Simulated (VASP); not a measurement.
# Hf in VASP: single point with PBEsol+D4

Aim: the single point of Hf with PBEsol+D4.

All numbers are computed with VASP 6.6.1; they aren't measurements. Logs are shortened: lines on timing, memory, paths and dates and some standing lists are left out, and cuts for length are marked.

## Step 1: The cell of the first run

The cell holds a slab with vacuum, 3 atoms: a = 3.250 Å, b = 3.250 Å, c = 25.235 Å, α = 90.00°, β = 90.00°, γ = 120.00°.

## Step 2: Single point, PBEsol+D4

INCAR reads:

```
SYSTEM = Hf
PREC = Accurate
ENCUT = 400
EDIFF = 1E-6
ISMEAR = 1
SIGMA = 0.1
LREAL = .FALSE.
LASPH = .TRUE.
NELM = 120
ALGO = Normal
ISIF = 2
LWAVE = .FALSE.
LCHARG = .FALSE.
LDIPOL = .TRUE.
IDIPOL = 3
DIPOL = 0.5 0.5 0.371
GGA = PS
IVDW = 13
NBANDS = 22
GGA_COMPAT = .FALSE.
NELMDL = -8
```

KPOINTS reads:

```
Automatic mesh
0
G
  12 12 1
  0 0 0
```

POSCAR reads:

```
Hf
1.0
    3.2499135292      0.0000000000      0.0000000000
   -1.6249567646      2.8145076764      0.0000000000
    0.0000000000      0.0000000000     25.2352403945
Hf
3
Direct
    0.6666666667      0.3333333333      0.2773898679
    0.3333333333      0.6666666667      0.3699102500
    0.6666666667      0.3333333333      0.4663350809
```

Potentials or basis: VASP PAW PBE potentials, release 64 (Hf_pv).

The run is started by

```
> cat potpaw_PBE.64/Hf_pv/POTCAR > POTCAR
> mpirun -np 1 vasp_std > vasp.out
```

OUTCAR:

```text
SYSTEM = Hf
   PREC = Accurate
   ENCUT = 400
   EDIFF = 1E-6
   ISMEAR = 1
   LREAL = .FALSE.
   LASPH = .TRUE.
   NELM = 120
   ISIF = 2
   GGA = PS
   IVDW = 13
   NELMDL = -8

 ion  position               nearest neighbor table
   1  0.667  0.333  0.277-   2 3.00   2 3.00   2 3.00
   2  0.333  0.667  0.370-   1 3.00   1 3.00   1 3.00   3 3.07   3 3.07   3 3.07
   3  0.667  0.333  0.466-   2 3.07   2 3.07   2 3.07

  LATTYP: Found a hexagonal cell.
 ALAT       =     3.2499135292
 C/A-ratio  =     7.7648959481

  Lattice vectors:

 A1 = (   3.2499135292,   0.0000000000,   0.0000000000)
 A2 = (  -1.6249567646,   2.8145076764,   0.0000000000)
 A3 = (   0.0000000000,   0.0000000000,  25.2352403945)

Analysis of symmetry for initial positions (statically):
=====================================================================
 Subroutine PRICEL returns:
 Original cell was already a primitive cell.

 Routine SETGRP: Setting up the symmetry group for a
 hexagonal supercell.

 Subroutine GETGRP returns: Found  6 space group operations
 (whereof  6 operations were pure point group operations)
 out of a pool of 24 trial point group operations.

The static configuration has the point symmetry C_3v.

Analysis of symmetry for dynamics (positions and initial velocities):
=====================================================================
 Subroutine PRICEL returns:
 Original cell was already a primitive cell.

 Routine SETGRP: Setting up the symmetry group for a
 hexagonal supercell.

 Subroutine GETGRP returns: Found  6 space group operations
 (whereof  6 operations were pure point group operations)
 out of a pool of 24 trial point group operations.

The dynamic configuration has the point symmetry C_3v.

 Subroutine INISYM returns: Found  6 space group operations
 (whereof  6 operations are pure point group operations),
 and found     1 'primitive' translations

----------------------------------------------------------------------------------------

                                     Primitive cell

  volume of cell :     230.8244

  direct lattice vectors                    reciprocal lattice vectors
     3.249913529  0.000000000  0.000000000     0.307700494  0.177650963  0.000000000
    -1.624956765  2.814507676  0.000000000     0.000000000  0.355301927  0.000000000
     0.000000000  0.000000000 25.235240394     0.000000000  0.000000000  0.039627124

  length of vectors
     3.249913529  3.249913529 25.235240394     0.355301927  0.355301927  0.039627124

  position of ions in fractional coordinates (direct lattice)
     0.666666667  0.333333333  0.277389868
     0.333333333  0.666666667  0.369910250
     0.666666667  0.333333333  0.466335081

  ion indices of the primitive-cell ions
   primitive index   ion index
                 1           1
                 2           2
                 3           3

----------------------------------------------------------------------------------------

 KPOINTS: Automatic mesh

Automatic generation of k-mesh.
 Grid dimensions read from file:
 generate k-points for:   12   12    1

 Generating k-lattice:

  Cartesian coordinates                     Fractional coordinates (reciprocal lattice)
     0.025641708  0.014804247  0.000000000     0.083333333  0.000000000  0.000000000
     0.000000000  0.029608494  0.000000000     0.000000000  0.083333333  0.000000000
     0.000000000  0.000000000  0.039627124     0.000000000  0.000000000  1.000000000

  Length of vectors
     0.029608494  0.029608494  0.039627124

  Shift w.r.t. Gamma in fractional coordinates (k-lattice)
     0.000000000  0.000000000  0.000000000

 Subroutine IBZKPT returns following result:
 ===========================================

 Found     19 irreducible k-points:

 Following reciprocal coordinates:
            Coordinates               Weight
  0.000000  0.000000  0.000000      1.000000
  0.083333  0.000000  0.000000      6.000000
  0.166667  0.000000  0.000000      6.000000
  0.250000  0.000000  0.000000      6.000000
  0.333333  0.000000  0.000000      6.000000
  0.416667  0.000000  0.000000      6.000000
[... 11 lines left out ...]
  0.333333  0.250000  0.000000     12.000000
  0.333333  0.333333  0.000000      2.000000
   k-points           NKPTS =     19   k-points in BZ     NKDIM =     19   number of bands    NBANDS=     22
   number of dos      NEDOS =    301   number of ions     NIONS =      3
   total plane-waves  NPLWV =  96768
   dimension x,y,z NGX =    24 NGY =   24 NGZ =  168
   dimension x,y,z NGXF=    48 NGYF=   48 NGZF=  336
   ions per type =               3
   NGX,Y,Z   is equivalent  to a cutoff of  12.28, 12.28, 11.07 a.u.
   NGXF,Y,Z  is equivalent  to a cutoff of  24.55, 24.55, 22.14 a.u.
 SYSTEM =  Hf
   PREC   = accura    normal or accurate (medium, high low for compatibility)
   ISTART =      0    job   : 0-new  1-cont  2-samecut
   ICHARG =      2    charge: 1-file 2-atom 10-const
   ISPIN  =      1    spin polarized calculation?
   LNONCOLLINEAR =      F non collinear calculations
   LSORBIT =      F    spin-orbit coupling
   LASPH  =      T    aspherical Exc in radial PAW
   ENCUT  =  400.0 eV  29.40 Ry    5.42 a.u.   5.30  5.30 41.15*2*pi/ulx,y,z
   NELM   =    120;   NELMIN=  2; NELMDL= -8     # of ELM steps
   EDIFF  = 0.1E-05   stopping-criterion for ELM
   LREAL  =      F    real-space projection
   EDIFFG = 0.1E-04   stopping-criterion for IOM
   NSW    =      0    number of steps for IOM
   IBRION =     -1    ionic relax: 0-MD 1-quasi-New 2-CG
   NFREE  =      0    steps in history (QN), initial steepest desc. (CG)
   ISIF   =      2    stress and relaxation
   ISYM   =      2    0-nonsym 1-usesym 2-fastsym
   POTIM  = 0.5000    time-step for ionic-motion
   TEBEG  =    0.0;   TEEND  =   0.0 temperature during run
   PSTRESS=    0.0 pullay stress
   NELECT =      30.0000    total number of electrons
   NUPDOWN=      -1.0000    fix difference up-down
   EMIN   =  10.00;   EMAX   =-10.00  energy-range for DOS
   EFERMI =   0.00;   METHOD = LEGACY
   ISMEAR =     1;   SIGMA  =   0.10  broadening in eV -4-tet -1-fermi 0-gaus
   EFERMI_NEDOS =   21; number of points for ismear=-14 and -15
   IALGO  =     38    algorithm
   IMIX   =      4    mixing-type and parameters
     AMIX     =   0.40;   BMIX     =  1.00
     AMIX_MAG =   1.60;   BMIX_MAG =  1.00
  volume/ion in A,a.u.               =      76.94       519.23
  Fermi-wavevector in a.u.,A,eV,Ry     =   0.829255  1.567064  9.356231  0.687664
  Thomas-Fermi vector in A             =   1.941771
   LORBIT       =      0    0 simple, 1 ext, 2 COOP (PROOUT), +10 PAW based schemes
   GGA     = PS    functional components
   LHFCALC =     F    Hartree Fock is set to
   AEXX    =    0.0000 exact exchange contribution
   IVDW    =    13    specifies the selected vdW correction
   LEPSILON=     F    determine dielectric tensor
   LRPA    =     F    only Hartree local field effects (RPA)
 non-spin polarized calculation
 Methfessel and Paxton  Order N= 1 SIGMA  =   0.10
  energy-cutoff  :      400.00
  volume of cell :      230.82
 maximum number of plane-waves:      4225
 NGX is ok and might be reduce to    24

 dipolmoment           0.000000      0.000000      0.000516 electrons x Angstroem

 number of electron      29.9999999 magnetization

 dipolmoment           0.000000      0.000000     -0.002144 electrons x Angstroem

 Free energy of the ion-electron system (eV)
  ---------------------------------------------------
  ext. energy  EPLUGINS =         0.00000000
  ---------------------------------------------------
  free energy    TOTEN  =       -29.20696767 eV

  energy without entropy =      -29.20665336  energy(sigma->0) =      -29.20686290

 E-fermi :  -1.5026     XC(G=0):  -4.1285

 val. band max:       -1.5612394312   @ k =   0.3333   0.0000   0.0000
 cond. band min:      -1.4868332519   @ k =   0.0000   0.0000   0.0000
 fundamental gap:      0.0744061793
 Fermi energy:        -1.5025658827

 k-point     1 :       0.0000    0.0000    0.0000
  band No.  band energies     occupation
      1     -32.6044      2.00000
      2     -32.4429      2.00000
      3     -32.0410      2.00000
      4     -32.0410      2.00000
      5     -31.9807      2.00000
      6     -31.9807      2.00000
[... 14 lines left out ...]
     21       0.1624     -0.00000
     22       0.3013     -0.00000

 k-point     2 :       0.0833    0.0000    0.0000
  band No.  band energies     occupation
      1     -32.5934      2.00000
      2     -32.4423      2.00000
      3     -32.0752      2.00000
      4     -32.0490      2.00000
      5     -32.0182      2.00000
      6     -31.9890      2.00000
[... 14 lines left out ...]
     21       0.3207     -0.00000
     22       0.4821     -0.00000

 k-point     3 :       0.1667    0.0000    0.0000
  band No.  band energies     occupation
      1     -32.5635      2.00000
      2     -32.4419      2.00000
      3     -32.1670      2.00000
      4     -32.1146      2.00000
      5     -32.0708      2.00000
      6     -32.0115      2.00000
[... 14 lines left out ...]
     21       0.5325      0.00000
     22       0.7814      0.00000
[... 351 lines left out ...]
 k-point    18 :       0.3333    0.2500    0.0000
  band No.  band energies     occupation
      1     -32.4719      2.00000
      2     -32.4616      2.00000
      3     -32.4029      2.00000
      4     -32.3657      2.00000
      5     -32.3005      2.00000
      6     -32.2583      2.00000
[... 14 lines left out ...]
     21       2.0832      0.00000
     22       2.2268      0.00000

 k-point    19 :       0.3333    0.3333    0.0000
  band No.  band energies     occupation
      1     -32.4672      2.00000
      2     -32.4222      2.00000
      3     -32.3834      2.00000
      4     -32.3621      2.00000
      5     -32.3354      2.00000
      6     -32.3244      2.00000
[... 14 lines left out ...]
     21       2.1911      0.00000
     22       2.3914      0.00000

------------------------ aborting loop because EDIFF is reached ----------------------------------------

 vacuum level on the upper side and lower side of the slab       (xc-potential included)        -0.031         0.010

  DFT-D4 for vdW energy calculation

  Edisp (eV):   -0.21897

  FORCE on cell =-STRESS in cart. coord.  units (eV):
  Direction    XX          YY          ZZ          XY          YZ          ZX
  --------------------------------------------------------------------------------------
  -------------------------------------------------------------------------------------
  Total      -4.91194    -4.91194    -0.92588    -0.00000     0.00000     0.00000
  in kB     -34.09433   -34.09433    -6.42666    -0.00000     0.00000     0.00000
  external pressure =      -24.87 kB  Pullay stress =        0.00 kB

 VOLUME and BASIS-vectors are now :
 -----------------------------------------------------------------------------
  energy-cutoff  :      400.00
  volume of cell :      230.82
      direct lattice vectors                 reciprocal lattice vectors
     3.249913529  0.000000000  0.000000000     0.307700494  0.177650963  0.000000000
    -1.624956765  2.814507676  0.000000000     0.000000000  0.355301927  0.000000000
     0.000000000  0.000000000 25.235240394     0.000000000  0.000000000  0.039627124

 POSITION                                       TOTAL-FORCE (eV/Angst)
 -----------------------------------------------------------------------------------
      1.62496      0.93817      7.00000        -0.000000      0.000000     -0.019616
     -0.00000      1.87634      9.33477         0.000000     -0.000000      0.405381
      1.62496      0.93817     11.76808         0.000000      0.000000     -0.385766
 -----------------------------------------------------------------------------------
    total drift:                               -0.000000      0.000000      0.000208

  FREE ENERGIE OF THE ION-ELECTRON SYSTEM (eV)
  ---------------------------------------------------
  free  energy   TOTEN  =       -29.4259423863 eV

  energy  without entropy=      -29.4256280758  energy(sigma->0) =      -29.42583762

 vacuum level on the upper side and lower side of the slab         2.689         2.731
```

It took 3.5 min on 1 thread of Intel Xeon (Emerald Rapids), shared host; peak memory 0.3 GiB.

What came out:

```
Free energy                : -29.4259 eV
Largest force              : 0.405 eV/Å
Band gap on the k mesh     : zero (bands 15 and 16 overlap by 1.34 eV)
Dispersion energy per atom : -0.073 eV
```

Forces on the atoms (eV/Å):
```
Hf   0.000  0.000 -0.020
Hf   0.000  0.000  0.405
Hf   0.000  0.000 -0.386
```

Caveat: the PAW data sets were made with another functional, which shifts forces and pressure a little; spin-orbit coupling is left out, which moves the levels of the heavy elements.

The gap in the log of VASP goes by the Fermi energy; the results here count the filled bands.